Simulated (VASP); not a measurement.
**PrHRh3: single point with PBE**

The system is PrHRh3.

```
Pr H Rh
1.0
     2.86339    1.65318    2.33794
    -2.86339    1.65318    2.33794
     0.00000   -3.30636    2.33794
Pr H Rh
1 1 3
Direct
  0.01065 0.01065 0.01065
  0.51103 0.51103 0.51103
  0.51064 0.01069 0.51064
  0.51064 0.51064 0.01069
  0.01069 0.51064 0.51064
```

This cell differs from its parent crystal: volume scaled by 0.91, then relaxed in part.

```json
{"Program": "VASP 6.6.1", "Task": "single point", "Functional": "PBE", "Potentials or basis": "VASP PAW PBE potentials, release 64 (Pr, H, Rh_pv)", "Cutoff": "520 eV", "k mesh": "6 × 6 × 6", "Occupations": "gaussian, width 0.1 eV", "Spin": "no spin polarisation"}
```

| Quantity | Value |
| --- | --- |
| Pressure | 5.0 GPa |

Levels at points of the mesh, in eV from the Fermi level:
| k point | band 26 | band 27 | band 28 | band 29 | band 30 | band 31 | band 32 | band 33 |
| --- | --- | --- | --- | --- | --- | --- | --- | --- |
| (0.00, 0.00, 0.00) | -0.05 | -0.05 | -0.05 | 0.01 | 0.01 | 0.01 | 0.04 | 0.16 |
| (0.50, 0.00, 0.00) | -1.58 | -1.58 | -1.16 | -0.64 | 0.23 | 0.26 | 0.26 | 0.43 |
| (0.50, 0.50, 0.00) | -1.78 | -1.78 | -1.76 | -1.10 | -0.75 | 0.15 | 0.15 | 0.26 |
| (0.50, 0.50, 0.50) | -1.75 | 0.00 | 0.00 | 0.00 | 0.04 | 0.05 | 0.05 | 0.05 |

It took 65 s on 1 thread of Intel(R) Xeon(R) 6975P-C (Granite Rapids) (shared host), peak memory 0.23 GiB.

Caveat: spin-orbit coupling is left out, which moves the levels of the heavy elements; without U or exact exchange the f levels are misplaced, which can close gaps and shift moments and volumes. Spin polarisation is off, so any magnetic state and its effect on volume and gap are missing.
